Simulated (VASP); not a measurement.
# PrScO (P4/mmm) in VASP: a series of runs

PrScO is run at these levels: PBE; tasks: relaxation of cell and atoms, single point.

Everything below comes from runs of VASP 6.6.1. Logs are shortened: lines on timing, memory, paths and dates and some standing lists are left out, and cuts for length are marked.

## (1) The cell of the first run

Symmetry: P4/mmm, No. 123, tetragonal system. The conventional cell has a = 3.460 Å, b = 3.460 Å, c = 5.863 Å, α = 90.00°, β = 90.00°, γ = 90.00°. Within 3.9 Å of Pr (site symmetry 4/mmm) lie 2 Sc at 2.93 Å and 4 Pr at 3.46 Å and 8 O at 3.82 Å. Within 3.2 Å of Sc (site symmetry 4/mmm) lie 4 O at 2.45 Å and 2 Pr at 2.93 Å. O (site symmetry 4/mmm) has 4 Sc at 2.45 Å within 3.2 Å.

The cell was generated, and may not be a known phase.

## (2) Relaxation of cell and atoms, PBE

INCAR

```
SYSTEM = PrScO
PREC = Accurate ; ENCUT = 600
EDIFF = 1E-7 ; ISMEAR = 0
SIGMA = 0.2 ; LREAL = .False.
LASPH = .True. ; NELM = 200
ALGO = Normal ; ISIF = 3
LWAVE = .False. ; LCHARG = .False.
GGA = PE ; IBRION = 2
NSW = 36 ; EDIFFG = -0.08
GGA_COMPAT = .False. ; NELMIN = 4
LMAXMIX = 6
```

KPOINTS

```
regular mesh
0
Gamma
  6 6 4
  0 0 0
```

POSCAR

```
PrScO
1.0
    3.4604768100      0.0000000000      0.0000000000
    0.0000000000      3.4604768100      0.0000000000
    0.0000000000      0.0000000000      5.8628631300
Pr Sc O
1 1 1
Direct
    0.5000000000      0.5000000000      0.0000000000
    0.5000000000      0.5000000000      0.5000000000
    0.0000000000      0.0000000000      0.5000000000
```

Potentials or basis: VASP PAW PBE potentials, release 64 (Pr_3, Sc_sv, O), 4f in core.

On the command line:

```sh
$ cat potpaw_PBE.64/Pr_3/POTCAR potpaw_PBE.64/Sc_sv/POTCAR potpaw_PBE.64/O/POTCAR > POTCAR
$ mpirun -np 1 vasp_std > vasp.out
```

OUTCAR:

```text
SYSTEM = PrScO
   PREC = Accurate
   ENCUT = 600
   EDIFF = 1E-7
   ISMEAR = 0
   LREAL = .False.
   LASPH = .True.
   NELM = 200
   ISIF = 3
   GGA = PE
   IBRION = 2
   NSW = 36
   EDIFFG = -0.08
   NELMIN = 4

 ion  position               nearest neighbor table
   1  0.500  0.500  0.000-   2 2.93   2 2.93
   2  0.500  0.500  0.500-   3 2.45   3 2.45   3 2.45   3 2.45   1 2.93   1 2.93
   3  0.000  0.000  0.500-   2 2.45   2 2.45   2 2.45   2 2.45

  LATTYP: Found a simple tetragonal cell.
 ALAT       =     3.4604768100
 C/A-ratio  =     1.6942356363

  Lattice vectors:

 A1 = (   3.4604768100,   0.0000000000,   0.0000000000)
 A2 = (   0.0000000000,   3.4604768100,   0.0000000000)
 A3 = (   0.0000000000,   0.0000000000,   5.8628631300)

Analysis of symmetry for initial positions (statically):
=====================================================================
 Subroutine PRICEL returns:
 Original cell was already a primitive cell.

 Routine SETGRP: Setting up the symmetry group for a
 simple tetragonal supercell.

 Subroutine GETGRP returns: Found 16 space group operations
 (whereof 16 operations were pure point group operations)
 out of a pool of 16 trial point group operations.

The static configuration has the point symmetry D_4h.

Analysis of symmetry for dynamics (positions and initial velocities):
=====================================================================
 Subroutine PRICEL returns:
 Original cell was already a primitive cell.

 Routine SETGRP: Setting up the symmetry group for a
 simple tetragonal supercell.

 Subroutine GETGRP returns: Found 16 space group operations
 (whereof 16 operations were pure point group operations)
 out of a pool of 16 trial point group operations.

The dynamic configuration has the point symmetry D_4h.

 Subroutine INISYM returns: Found 16 space group operations
 (whereof 16 operations are pure point group operations),
 and found     1 'primitive' translations

----------------------------------------------------------------------------------------

                                     Primitive cell

  volume of cell :      70.2072

  direct lattice vectors                    reciprocal lattice vectors
     3.460476810  0.000000000  0.000000000     0.288977518  0.000000000  0.000000000
     0.000000000  3.460476810  0.000000000     0.000000000  0.288977518  0.000000000
     0.000000000  0.000000000  5.862863130     0.000000000  0.000000000  0.170565128

  length of vectors
     3.460476810  3.460476810  5.862863130     0.288977518  0.288977518  0.170565128

  position of ions in fractional coordinates (direct lattice)
     0.500000000  0.500000000  0.000000000
     0.500000000  0.500000000  0.500000000
     0.000000000  0.000000000  0.500000000

  ion indices of the primitive-cell ions
   primitive index   ion index
                 1           1
                 2           2
                 3           3

----------------------------------------------------------------------------------------

 KPOINTS: regular mesh

Automatic generation of k-mesh.
 Grid dimensions read from file:
 generate k-points for:    6    6    4

 Generating k-lattice:

  Cartesian coordinates                     Fractional coordinates (reciprocal lattice)
     0.048162920  0.000000000  0.000000000     0.166666667  0.000000000  0.000000000
     0.000000000  0.048162920  0.000000000     0.000000000  0.166666667  0.000000000
     0.000000000  0.000000000  0.042641282     0.000000000  0.000000000  0.250000000

  Length of vectors
     0.048162920  0.048162920  0.042641282

  Shift w.r.t. Gamma in fractional coordinates (k-lattice)
     0.000000000  0.000000000  0.000000000

 Subroutine IBZKPT returns following result:
 ===========================================

 Found     30 irreducible k-points:

 Following reciprocal coordinates:
            Coordinates               Weight
  0.000000  0.000000  0.000000      1.000000
  0.166667  0.000000  0.000000      4.000000
  0.333333  0.000000  0.000000      4.000000
  0.500000  0.000000  0.000000      2.000000
  0.166667  0.166667  0.000000      4.000000
  0.333333  0.166667  0.000000      8.000000
[... 16 lines left out ...]
  0.333333  0.000000  0.500000      4.000000
  0.500000  0.000000  0.500000      2.000000
 [... further k-points ...]
   k-points           NKPTS =     30   k-points in BZ     NKDIM =     30   number of bands    NBANDS=     18
   number of dos      NEDOS =    301   number of ions     NIONS =      3
   total plane-waves  NPLWV =  37632
   dimension x,y,z NGX =    28 NGY =   28 NGZ =   48
   dimension x,y,z NGXF=    56 NGYF=   56 NGZF=   96
   ions per type =               1   1   1
   NGX,Y,Z   is equivalent  to a cutoff of  13.45, 13.45, 13.61 a.u.
   NGXF,Y,Z  is equivalent  to a cutoff of  26.90, 26.90, 27.22 a.u.
 SYSTEM =  PrScO
   PREC   = accura    normal or accurate (medium, high low for compatibility)
   ISTART =      0    job   : 0-new  1-cont  2-samecut
   ICHARG =      2    charge: 1-file 2-atom 10-const
   ISPIN  =      1    spin polarized calculation?
   LNONCOLLINEAR =      F non collinear calculations
   LSORBIT =      F    spin-orbit coupling
   LASPH  =      T    aspherical Exc in radial PAW
   ENCUT  =  600.0 eV  44.10 Ry    6.64 a.u.   6.91  6.91 11.71*2*pi/ulx,y,z
   NELM   =    200;   NELMIN=  4; NELMDL= -5     # of ELM steps
   EDIFF  = 0.1E-06   stopping-criterion for ELM
   LREAL  =      F    real-space projection
   EDIFFG = -.8E-01   stopping-criterion for IOM
   NSW    =     36    number of steps for IOM
   IBRION =      2    ionic relax: 0-MD 1-quasi-New 2-CG
   NFREE  =      1    steps in history (QN), initial steepest desc. (CG)
   ISIF   =      3    stress and relaxation
   ISYM   =      2    0-nonsym 1-usesym 2-fastsym
   POTIM  = 0.5000    time-step for ionic-motion
   TEBEG  =    0.0;   TEEND  =   0.0 temperature during run
   PSTRESS=    0.0 pullay stress
   NELECT =      28.0000    total number of electrons
   NUPDOWN=      -1.0000    fix difference up-down
   EMIN   =  10.00;   EMAX   =-10.00  energy-range for DOS
   EFERMI =   0.00;   METHOD = LEGACY
   ISMEAR =     0;   SIGMA  =   0.20  broadening in eV -4-tet -1-fermi 0-gaus
   EFERMI_NEDOS =   21; number of points for ismear=-14 and -15
   IALGO  =     38    algorithm
   IMIX   =      4    mixing-type and parameters
     AMIX     =   0.40;   BMIX     =  1.00
     AMIX_MAG =   1.60;   BMIX_MAG =  1.00
  volume/ion in A,a.u.               =      23.40       157.93
  Fermi-wavevector in a.u.,A,eV,Ry     =   1.205037  2.277189 19.757205  1.452114
  Thomas-Fermi vector in A             =   2.340745
   LORBIT       =      0    0 simple, 1 ext, 2 COOP (PROOUT), +10 PAW based schemes
   GGA     = PE    functional components
   LHFCALC =     F    Hartree Fock is set to
   AEXX    =    0.0000 exact exchange contribution
   IVDW    =     0    specifies the selected vdW correction
   LEPSILON=     F    determine dielectric tensor
   LRPA    =     F    only Hartree local field effects (RPA)
 conjugate gradient relaxation of ions
 non-spin polarized calculation
 Gauss-broadening in eV      SIGMA  =   0.20
  energy-cutoff  :      600.00
  volume of cell :       70.21
 maximum number of plane-waves:      2384
 NGX is ok and might be reduce to    28
   NGX = 13   NGY = 13   NGZ = 23

--------------------------------------- Ionic step        1  -------------------------------------------

 number of electron      27.9999991 magnetization

 Free energy of the ion-electron system (eV)
  ---------------------------------------------------
  ext. energy  EPLUGINS =         0.00000000
  ---------------------------------------------------
  free energy    TOTEN  =       -18.23559985 eV

  energy without entropy =      -18.15386706  energy(sigma->0) =      -18.19473345

------------------------ aborting loop because EDIFF is reached ----------------------------------------

  FORCE on cell =-STRESS in cart. coord.  units (eV):
  Direction    XX          YY          ZZ          XY          YZ          ZX
  --------------------------------------------------------------------------------------
  -------------------------------------------------------------------------------------
  Total       -7.5935168     -7.5935168      5.5013392      0.0000000      0.0000000     -0.0000000
  in kB     -173.2893594   -173.2893594    125.5444051      0.0000000      0.0000000     -0.0000000
  external PRESSURE =     -73.6781046 kB  Pullay stress =       0.0000000 kB
[... 98 lines left out ...]
--------------------------------------- Ionic step        4  -------------------------------------------

 number of electron      28.0000008 magnetization

 E-fermi :   4.3082     XC(G=0): -10.0344

 val. band max:        4.2566587196   @ k =   0.5000   0.3333   0.0000
 cond. band min:       4.3084352062   @ k =   0.1667   0.0000   0.0000
 fundamental gap:      0.0517764867
 Fermi energy:         4.3081826402

 k-point     1 :       0.0000    0.0000    0.0000
  band No.  band energies     occupation
      1     -45.8549      2.00000
      2     -32.3349      2.00000
      3     -24.5142      2.00000
      4     -24.2957      2.00000
      5     -24.2957      2.00000
      6     -15.2826      2.00000
[... 481 lines left out ...]
      5     -24.2203      2.00000
      6     -15.6376      2.00000
[... 10 lines left out ...]
     17       6.4254      0.00000
     18       6.9543      0.00000

 [... further k-points ...]

------------------------ aborting loop because EDIFF is reached ----------------------------------------

  FORCE on cell =-STRESS in cart. coord.  units (eV):
  Direction    XX          YY          ZZ          XY          YZ          ZX
  --------------------------------------------------------------------------------------
  -------------------------------------------------------------------------------------
  Total        0.3401957      0.3401957      1.9170744      0.0000000     -0.0000000      0.0000000
  in kB        8.5725376      8.5725376     48.3080507      0.0000000     -0.0000000      0.0000000
  external PRESSURE =      21.8177086 kB  Pullay stress =       0.0000000 kB
[... 135 lines left out ...]
--------------------------------------- Ionic step        8  -------------------------------------------

 number of electron      28.0000010 magnetization

 Free energy of the ion-electron system (eV)
  ---------------------------------------------------
  ext. energy  EPLUGINS =         0.00000000
  ---------------------------------------------------
  free energy    TOTEN  =       -19.95140576 eV

  energy without entropy =      -19.87156394  energy(sigma->0) =      -19.91148485

 E-fermi :   3.7904     XC(G=0):  -9.6340

 val. band max:        3.7854414052   @ k =   0.5000   0.0000   0.2500
 cond. band min:       3.8088792437   @ k =   0.1667   0.0000   0.5000
 fundamental gap:      0.0234378385
 Fermi energy:         3.7903715915

 k-point     1 :       0.0000    0.0000    0.0000
  band No.  band energies     occupation
      1     -46.5950      2.00000
      2     -32.9135      2.00000
      3     -25.2858      2.00000
      4     -25.0021      2.00000
      5     -25.0021      2.00000
      6     -15.8659      2.00000
[... 481 lines left out ...]
      5     -24.9270      2.00000
      6     -16.2026      2.00000
[... 10 lines left out ...]
     17       5.8135      0.00000
     18       6.2766      0.00000

 [... further k-points ...]

------------------------ aborting loop because EDIFF is reached ----------------------------------------

  FORCE on cell =-STRESS in cart. coord.  units (eV):
  Direction    XX          YY          ZZ          XY          YZ          ZX
  --------------------------------------------------------------------------------------
  -------------------------------------------------------------------------------------
  Total        0.0004881      0.0004881      0.0038876      0.0000000     -0.0000000     -0.0000000
  in kB        0.0113526      0.0113526      0.0904257      0.0000000     -0.0000000     -0.0000000
  external PRESSURE =       0.0377103 kB  Pullay stress =       0.0000000 kB
[... 18 lines left out ...]
  FREE ENERGIE OF THE ION-ELECTRON SYSTEM (eV)
  ---------------------------------------------------
  free  energy   TOTEN  =       -19.9514057614 eV

  energy  without entropy=      -19.8715639383  energy(sigma->0) =      -19.91148485

 reached required accuracy - stopping structural energy minimisation
```

Run time: 3.9 min. Hardware: 1 thread of AMD EPYC 7R13 (Zen 3), shared host; peak memory 0.2 GiB.

Results:

* Free energy: -19.9514 eV
* Relaxed volume: 22.96 Å³/atom
* Relaxed cell: a = 3.040 Å, b = 3.040 Å, c = 7.453 Å, α = 90.00°, β = 90.00°, γ = 90.00°
* Space group after relaxing (to 0.1 Å): P4/mmm (No. 123)
* Energy gained by relaxing: 571.9 meV/atom
* Ionic steps: 8
* Pressure after relaxing: 0.0 GPa
* Band gap on the k mesh: zero (bands 14 and 15 overlap by 1.79 eV)

Step by step:
```tsv
step	energy change (eV)	largest force (eV/Å)	pressure (GPa)	volume (Å³)
1	0.0000	0.0000	-7.37	70.21
2	-1.4270	0.0000	5.07	58.89
3	-1.4270	0.0000	5.99	58.46
4	-1.6375	0.0000	2.18	63.58
5	-1.7072	0.0000	-0.69	68.56
6	-1.7084	0.0000	-1.07	69.36
7	-1.7121	0.0000	0.82	68.54
8	-1.7158	0.0000	0.00	68.88
```

Final structure:
```xyz
3
Lattice="3.0402 0.0000 0.0000 0.0000 3.0402 0.0000 0.0000 0.0000 7.4526" Properties=species:S:1:pos:R:3 pbc="T T T"
Pr    1.5201    1.5201    0.0000
Sc    1.5201    1.5201    3.7263
O     3.0402    0.0000    3.7263
```

Caveat: a cell axis changed by over 15 % at a fixed basis, so the end point is rough; spin-orbit coupling is left out, which moves the levels of the heavy elements; the 4f electrons are frozen in the core, so they carry no moment and show no levels; the run has no spin polarisation.

## (3) Single point, PBE

This run uses another cell than the first one, of 18.36 Å³/atom.

INCAR

```
ALGO = Normal
EDIFF = 1E-6
ENCUT = 600
GGA = PE
GGA_COMPAT = False
ISIF = 2
ISMEAR = 0
LASPH = True
LCHARG = False
LMAXMIX = 6
LREAL = False
LWAVE = False
NBANDS = 21
NELM = 200
PREC = Accurate
SIGMA = 0.1
```

KPOINTS

```
k-points
0
Gamma
  12 12 8
```

POSCAR

```
PrScO
1.0
    3.1618414110      0.0000000000      0.0000000000
    0.0000000000      3.1618414110      0.0000000000
    0.0000000000      0.0000000000      5.5087396459
Pr Sc O
1 1 1
Direct
    0.0000000000      0.0000000000      0.5000000000
    0.5000000000      0.5000000000      0.0000000000
    0.0000000000      0.0000000000      0.0000000000
```

Potentials or basis: VASP PAW PBE potentials, release 64 (Pr_3, Sc_sv, O), 4f in core.

On the command line:

```sh
$ cat potpaw_PBE.64/Pr_3/POTCAR potpaw_PBE.64/Sc_sv/POTCAR potpaw_PBE.64/O/POTCAR > POTCAR
$ mpirun -np 1 vasp_std > vasp.out
```

It took 2.4 min on 1 thread of AMD EPYC 7R13 (Zen 3), shared host; peak memory 0.32 GiB.

The run converged. Its results:

| Quantity | Value |
| --- | --- |
| Free energy | -21.4489 eV |
| Pressure | 0.2 GPa |
| Band gap on the k mesh | zero (bands 14 and 15 overlap by 1.82 eV) |

Stress tensor (GPa, compression positive):
```
0.37 0.00 0.00
0.00 0.37 0.00
0.00 0.00 0.00
```

Levels at points of the mesh, in eV from the Fermi level:
| k point | band 11 | band 12 | band 13 | band 14 | band 15 | band 16 | band 17 | band 18 |
| --- | --- | --- | --- | --- | --- | --- | --- | --- |
| (0.00, 0.00, 0.00) | -4.34 | -4.34 | -3.08 | -1.39 | 0.05 | 0.77 | 1.74 | 1.74 |
| (0.50, 0.00, 0.00) | -5.69 | -5.04 | -1.41 | -0.20 | 0.41 | 1.82 | 2.46 | 2.67 |
| (0.50, 0.50, 0.00) | -5.37 | -4.33 | -2.80 | -1.47 | -1.47 | 2.99 | 3.11 | 3.69 |
| (0.00, 0.00, 0.50) | -4.39 | -4.39 | -2.10 | -0.86 | -0.64 | 0.02 | 2.20 | 2.20 |
| (0.50, 0.00, 0.50) | -5.96 | -5.73 | -1.64 | -0.37 | 2.02 | 2.32 | 2.42 | 2.68 |
| (0.50, 0.50, 0.50) | -5.53 | -5.08 | -2.38 | 0.29 | 0.29 | 0.83 | 0.83 | 1.36 |

Caveat: spin-orbit coupling is left out, which moves the levels of the heavy elements; the 4f electrons are frozen in the core, so they carry no moment and show no levels; the run has no spin polarisation.

The gap in the log of VASP goes by the Fermi energy; the results here count the filled bands.